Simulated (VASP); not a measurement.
Here is a VASP 6.6.1 calculation.

Contents of INCAR:

```
SYSTEM = GaP
ALGO = Normal
EDIFF = 1E-7
ENCUT = 520
GGA = PS
ISIF = 2
ISMEAR = -1
LASPH = .True.
LCHARG = .False.
LREAL = Auto
LWAVE = .False.
NBANDS = 86
NELM = 60
PREC = Accurate
SIGMA = 0.112
```

Contents of KPOINTS:

```
k-points
0
Gamma
  2 2 2
  0 0 0
```

Contents of POSCAR:

```
GaP
1.0
    0.0000000000      5.4507985914      5.4507985914
    5.4507985914      0.0000000000      5.4507985914
    5.4507985914      5.4507985914      0.0000000000
Ga P
8 8
Direct
   -0.0080398311      0.0123184702     -0.0185032520
    0.0033657453     -0.0036801947      0.5071610983
    0.0079754369      0.4894946044     -0.0033146519
    0.0010798418      0.4998273105      0.4947774083
    0.4902587126      0.0086059867     -0.0038586089
    0.5110880458     -0.0098218635      0.4959343030
    0.4928186127      0.4976852391      0.0089350210
    0.5082034226      0.4976609307      0.5051734079
    0.1278153079      0.1290189847      0.1177780630
    0.1470200167      0.1151758755      0.6193574104
    0.1085125400      0.6295376618      0.1358835751
    0.1251076312      0.6171019610      0.6102638805
    0.5988619732      0.1496907263      0.1456245331
    0.6317258732      0.1247390614      0.6195194050
    0.6255696194      0.6380997099      0.1304282277
    0.6201922422      0.6144411583      0.6519736403
```

Potentials or basis: VASP PAW PBE potentials, release 64 (Ga_d, P).

Command:

```console
$ cat potpaw_PBE.64/Ga_d/POTCAR potpaw_PBE.64/P/POTCAR > POTCAR
$ mpirun -np 1 vasp_std > vasp.out
```

Question: What does it give for the largest force?

Answer: 2.913 eV/Å.

Question: What does it give for the pressure?

Answer: 0.4 GPa.

Question: What does it give for the band gap on the k mesh?

Answer: 1.09 eV, direct.

Forces in eV/Å, atoms in the order of the input:
```
Ga   0.930  0.797 -0.548
Ga  -0.656 -0.209  0.164
Ga   0.645 -0.770  0.484
Ga  -0.086  0.097 -1.086
Ga   0.085  0.631  0.672
Ga   0.578  1.152 -0.289
Ga   2.206 -0.090  0.537
Ga   0.060 -0.502 -0.157
P   -0.031 -0.012 -1.217
P    0.407 -1.056 -0.341
P   -0.830 -0.771  0.809
P    1.118  1.222  0.801
P   -2.910  0.087 -0.105
P    0.197  0.222 -0.150
P   -0.717 -0.065 -0.335
P   -0.995 -0.733  0.762
```

Caveat: the k points lie up to 0.50 Å⁻¹ apart; the PAW data sets were made with another functional, which shifts forces and pressure a little. A k mesh can miss the band edges.

Time and hardware: the PBEsol single point behind this (16 atoms in its input) took 17 min of wall time on one MPI rank of AMD EPYC 7R13. The host was shared with other jobs, which can slow a run.
